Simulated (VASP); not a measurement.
# WC (Cm) in VASP: single point with r2SCAN

Aim: the single point of WC with r2SCAN.

Everything below comes from runs of VASP 6.6.1. Logs are shortened: lines on timing, memory, paths and dates and some standing lists are left out, and cuts for length are marked.

## Step 1: The cell of the first run

The structure is monoclinic, space group Cm (No. 8). The conventional cell has a = 5.371 Å, b = 3.101 Å, c = 3.101 Å, α = 90.00°, β = 125.26°, γ = 90.00°. Within 2.6 Å of W (site symmetry m) lie 6 C at 1.92 to 2.51 Å. Within 2.6 Å of C (site symmetry m) lie 6 W at 1.92 to 2.51 Å.

## Step 2: Single point, r2SCAN (atom 2 (C) moved by (-0.300, -0.300) A along [1 1 0] and z)

The input, POSCAR:

```
WC
1.0
    0.0000000000      2.1926840000      2.1926840000
    2.1926840000      0.0000000000      2.1926840000
    2.1926840000      2.1926840000      0.0000000000
W C
1 1
Direct
    0.0000000000      0.0000000000      0.0000000000
    0.4315906898      0.4315906898      0.4716639359
```

The input, INCAR.step1:

```
ALGO     = Normal         # electronic algorithm
EDIFF    = 1E-4           # SCF threshold, eV
ENCUT    = 520            # plane-wave cutoff, eV
GGA      = PE             # functional
ISMEAR   = 0              # smearing method
LASPH    = T              # aspherical terms in the spheres
LCHARG   = F              # write CHGCAR
LREAL    = F              # projectors in reciprocal space
LWAVE    = T              # write WAVECAR
NBANDS   = 16             # bands
NELM     = 80             # most SCF steps
PREC     = Accurate       # precision mode
SIGMA    = 0.15           # smearing width, eV
```

The input, INCAR.step2:

```
ALGO     = Normal         # electronic algorithm
EDIFF    = 1E-6           # SCF threshold, eV
ENCUT    = 520            # plane-wave cutoff, eV
ISIF     = 2              # what is computed and relaxed
ISMEAR   = 0              # smearing method
ISTART   = 1            
LASPH    = T              # aspherical terms in the spheres
LCHARG   = F              # write CHGCAR
LMIXTAU  = T            
LREAL    = F              # projectors in reciprocal space
LWAVE    = F              # write WAVECAR
METAGGA  = R2SCAN         # meta-GGA
NBANDS   = 16             # bands
NELM     = 80             # most SCF steps
PREC     = Accurate       # precision mode
SIGMA    = 0.15           # smearing width, eV
```

The input, KPOINTS:

```
k-points
0
Gamma
  18 18 18
```

Potentials or basis: VASP PAW PBE potentials, release 64 (W_sv, C).

Started as:

```console
> cat potpaw_PBE.64/W_sv/POTCAR potpaw_PBE.64/C/POTCAR > POTCAR
> cp INCAR.step1 INCAR
> mpirun -np 1 vasp_std > vasp.out
> cp INCAR.step2 INCAR
> mpirun -np 1 vasp_std > vasp.out
```

OUTCAR:

```text
EDIFF = 1E-6
   ENCUT = 520
   ISIF = 2
   ISMEAR = 0
   ISTART = 1
   LASPH = T
   LREAL = F
   METAGGA = R2SCAN
   NELM = 80
   PREC = Accurate

 ion  position               nearest neighbor table
   1  0.000  0.000  0.000-   2 1.92   2 2.01   2 2.01   2 2.43   2 2.43   2 2.51
   2  0.432  0.432  0.472-   1 1.92   1 2.01   1 2.01   1 2.43   1 2.43   1 2.51

  LATTYP: Found a face centered cubic cell.
 ALAT       =     4.3853680000

  Lattice vectors:

 A1 = (   0.0000000000,   2.1926840000,   2.1926840000)
 A2 = (   2.1926840000,   0.0000000000,   2.1926840000)
 A3 = (   2.1926840000,   2.1926840000,   0.0000000000)

Analysis of symmetry for initial positions (statically):
=====================================================================
 Subroutine PRICEL returns:
 Original cell was already a primitive cell.

 Routine SETGRP: Setting up the symmetry group for a
 face centered cubic supercell.

 Subroutine GETGRP returns: Found  2 space group operations
 (whereof  2 operations were pure point group operations)
 out of a pool of 48 trial point group operations.

The static configuration has the point symmetry C_1h.

Analysis of symmetry for dynamics (positions and initial velocities):
=====================================================================
 Subroutine PRICEL returns:
 Original cell was already a primitive cell.

 Routine SETGRP: Setting up the symmetry group for a
 face centered cubic supercell.

 Subroutine GETGRP returns: Found  2 space group operations
 (whereof  2 operations were pure point group operations)
 out of a pool of 48 trial point group operations.

The dynamic configuration has the point symmetry C_1h.

 Subroutine INISYM returns: Found  2 space group operations
 (whereof  2 operations are pure point group operations),
 and found     1 'primitive' translations

----------------------------------------------------------------------------------------

                                     Primitive cell

  volume of cell :      21.0842

  direct lattice vectors                    reciprocal lattice vectors
     0.000000000  2.192684000  2.192684000    -0.228031034  0.228031034  0.228031034
     2.192684000  0.000000000  2.192684000     0.228031034 -0.228031034  0.228031034
     2.192684000  2.192684000  0.000000000     0.228031034  0.228031034 -0.228031034

  length of vectors
     3.100923451  3.100923451  3.100923451     0.394961337  0.394961337  0.394961337

[... 79 lines left out ...]
   NELM   =     80;   NELMIN=  2; NELMDL=  0     # of ELM steps
   EDIFF  = 0.1E-05   stopping-criterion for ELM
   LREAL  =      F    real-space projection
   EDIFFG = 0.1E-04   stopping-criterion for IOM
   NSW    =      0    number of steps for IOM
   IBRION =     -1    ionic relax: 0-MD 1-quasi-New 2-CG
   NFREE  =      0    steps in history (QN), initial steepest desc. (CG)
   ISIF   =      2    stress and relaxation
   ISYM   =      2    0-nonsym 1-usesym 2-fastsym
   POTIM  = 0.5000    time-step for ionic-motion
   TEBEG  =    0.0;   TEEND  =   0.0 temperature during run
   PSTRESS=    0.0 pullay stress
   NELECT =      18.0000    total number of electrons
   NUPDOWN=      -1.0000    fix difference up-down
   EMIN   =  10.00;   EMAX   =-10.00  energy-range for DOS
   EFERMI =   0.00;   METHOD = LEGACY
   ISMEAR =     0;   SIGMA  =   0.15  broadening in eV -4-tet -1-fermi 0-gaus
   EFERMI_NEDOS =   21; number of points for ismear=-14 and -15
   IALGO  =     38    algorithm
   IMIX   =      4    mixing-type and parameters
     AMIX     =   0.40;   BMIX     =  1.00
     AMIX_MAG =   1.60;   BMIX_MAG =  1.00
  volume/ion in A,a.u.               =      10.54        71.14
  Fermi-wavevector in a.u.,A,eV,Ry     =   1.553029  2.934800 32.815887  2.411900
  Thomas-Fermi vector in A             =   2.657319
   LORBIT       =      0    0 simple, 1 ext, 2 COOP (PROOUT), +10 PAW based schemes
   METAGGA = R2SCAN    functional components
   LHFCALC =     F    Hartree Fock is set to
   AEXX    =    0.0000 exact exchange contribution
   IVDW    =     0    specifies the selected vdW correction
   LEPSILON=     F    determine dielectric tensor
   LRPA    =     F    only Hartree local field effects (RPA)
 non-spin polarized calculation
 Gauss-broadening in eV      SIGMA  =   0.15
  energy-cutoff  :      520.00
  volume of cell :       21.08
 maximum number of plane-waves:       588
   NGX = 11   NGY = 11   NGZ = 11

 number of electron      18.0000000 magnetization

 Free energy of the ion-electron system (eV)
  ---------------------------------------------------
  ext. energy  EPLUGINS =         0.00000000
  ---------------------------------------------------
  free energy    TOTEN  =       -59.96636308 eV

  energy without entropy =      -59.95784542  energy(sigma->0) =      -59.96210425

 E-fermi :  12.1165     XC(G=0): -14.7562

 val. band max:       12.1144707929   @ k =  -0.4444   0.2222   0.1667
 cond. band min:      12.1218880709   @ k =   0.1111  -0.2778   0.2778
 fundamental gap:      0.0074172780
 Fermi energy:        12.1165388546

 k-point     1 :       0.0000    0.0000    0.0000
  band No.  band energies     occupation
      1     -64.8654      2.00000
      2     -28.3387      2.00000
      3     -28.2688      2.00000
      4     -28.2444      2.00000
      5      -4.2493      2.00000
      6       7.3648      2.00000
[... 433 lines left out ...]
      3     -28.3550      2.00000
      4     -28.3513      2.00000
      5      -0.2136      2.00000
      6       2.6193      2.00000
[... 8 lines left out ...]
     15      26.1699      0.00000
     16      27.6946      0.00000

 [... further k-points ...]

------------------------ aborting loop because EDIFF is reached ----------------------------------------

  FORCE on cell =-STRESS in cart. coord.  units (eV):
  Direction    XX          YY          ZZ          XY          YZ          ZX
  --------------------------------------------------------------------------------------
  -------------------------------------------------------------------------------------
  Total        2.0620188      2.0620188      5.0569333     -0.5534433     -0.8954990     -0.8955008
  in kB      156.6913659    156.6913659    384.2728220    -42.0557689    -68.0483384    -68.0484805
  external PRESSURE =     232.5518513 kB  Pullay stress =       0.0000000 kB

 VOLUME and BASIS-vectors are now :
 -----------------------------------------------------------------------------
  energy-cutoff  :      520.00
  volume of cell :       21.08
      direct lattice vectors                 reciprocal lattice vectors
     0.000000000  2.192684000  2.192684000    -0.228031034  0.228031034  0.228031034
     2.192684000  0.000000000  2.192684000     0.228031034 -0.228031034  0.228031034
     2.192684000  2.192684000  0.000000000     0.228031034  0.228031034 -0.228031034

 POSITION                                       TOTAL-FORCE (eV/Angst)
 -----------------------------------------------------------------------------------
      0.00000      0.00000      0.00000        -1.544168     -1.544168     -2.976343
      1.98055      1.98055      1.89268         1.544168      1.544168      2.976343
 -----------------------------------------------------------------------------------
    total drift:                                0.000290      0.000290      0.000513

  FREE ENERGIE OF THE ION-ELECTRON SYSTEM (eV)
  ---------------------------------------------------
  free  energy   TOTEN  =       -59.9663630772 eV

  energy  without entropy=      -59.9578454186  energy(sigma->0) =      -59.96210425
```

OSZICAR.step1:

```text
N       E                     dE             d eps       ncg     rms          rms(c)
DAV:   1     0.112456417762E+03    0.11246E+03   -0.94176E+03 49712   0.125E+03
DAV:   2    -0.210537947325E+02   -0.13351E+03   -0.12874E+03 60552   0.337E+02
DAV:   3    -0.243704949702E+02   -0.33167E+01   -0.33036E+01 53440   0.506E+01
DAV:   4    -0.243872307095E+02   -0.16736E-01   -0.16735E-01 63880   0.409E+00
DAV:   5    -0.243873542694E+02   -0.12356E-03   -0.12356E-03 53712   0.332E-01    0.348E+01
DAV:   6    -0.209301158947E+02    0.34572E+01   -0.81664E+00 58096   0.278E+01    0.933E+00
DAV:   7    -0.208753015425E+02    0.54814E-01   -0.48391E-01 50656   0.566E+00    0.689E+00
DAV:   8    -0.208498422248E+02    0.25459E-01   -0.55528E-02 55800   0.198E+00    0.839E-01
DAV:   9    -0.208482467709E+02    0.15955E-02   -0.42768E-03 53048   0.464E-01    0.154E-01
DAV:  10    -0.208482178858E+02    0.28885E-04   -0.31767E-04 56912   0.194E-01
   1 F= -.20848218E+02 E0= -.20843783E+02  d E =-.886890E-02
```

It took 15 min on 1 thread of Intel Xeon 8259CL, shared host; peak memory 0.59 GiB.

Results:

| Property | Result |
| --- | --- |
| Free energy | -59.9664 eV |
| Pressure | 23.3 GPa |
| Largest force | 3.692 eV/Å |
| Band gap on the k mesh | zero (bands 9 and 10 overlap by 3.36 eV) |

Forces on the atoms (eV/Å):
```
W   -1.544 -1.544 -2.976
C    1.544  1.544  2.976
```

Stress tensor (GPa, compression positive):
```
15.67 -4.21 -6.80
-4.21 15.67 -6.80
-6.80 -6.80 38.43
```

Caveat: the cell differs from its parent crystal (atom 2 (C) moved by (-0.300, -0.300) A along [1 1 0] and z); the stress differs along the axes, from 16 to 38 GPa; the PAW data sets were made with another functional, which shifts forces and pressure a little; spin-orbit coupling is left out, which moves the levels of the heavy elements.
